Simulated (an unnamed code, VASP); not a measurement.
One calculation of Pt, two programs

```
CELL_PARAMETERS angstrom
0.00000 2.05579 1.90895
2.05579 0.00000 1.90895
2.05579 2.05579 0.00000
ATOMIC_POSITIONS crystal
Pt 0.00000 0.00000 0.00000
```

Change from the starting cell: strain +0.050 along x and y, -0.025 along z, atoms carried along.

Alike in both runs: task single point; functional r2SCAN; k mesh 20 × 20 × 20; occupations gaussian, width 0.15 eV; no spin polarisation.

```csv
,VASP,unnamed code
version,VASP 6.6.1,unnamed code
potentials or method,"VASP PAW PBE potentials, release 64 (Pt)","scalar-relativistic, plane waves, PAW"
plane-wave cutoff (eV),520,500
valence electrons in the cell,10,18
```

The unnamed code gave:

| Property | Result |
| --- | --- |
| gap on the k mesh at the Fermi level (eV) | none |
| pressure (GPa) | -12.1 |
| traceless stress, the component that is largest in VASP (GPa) | 2.06 |

Problem. Which values does VASP return?

Solution. gap on the k mesh at the Fermi level (eV): none; pressure (GPa): -11.6; traceless stress, the component that is largest in VASP (GPa): 2.11.

VASP's potentials were made for PBE, not for r2SCAN. A gap of «none» marks a metal or a gap that the smearing closes. VASP's potentials hold 10 valence electrons a cell and the unnamed code's 18, so a difference there can come from the potentials and not from the codes.

Neither program's run includes spin-orbit coupling.

Run times:

- unnamed code: 15 s of wall time on 1 thread of an Intel Xeon Platinum 8259CL (Skylake/Cascade Lake), started by `dft run input.yaml --threads 1 --pin off --max-ram 2560MiB --backend cpu --events-out ev --progress --plain --runs-dir out`.

Each run was timed once on a host shared with other jobs, which can slow it. A run may also have computed things that aren't shown. The unnamed code was a development build. These times show the scale of the cost.
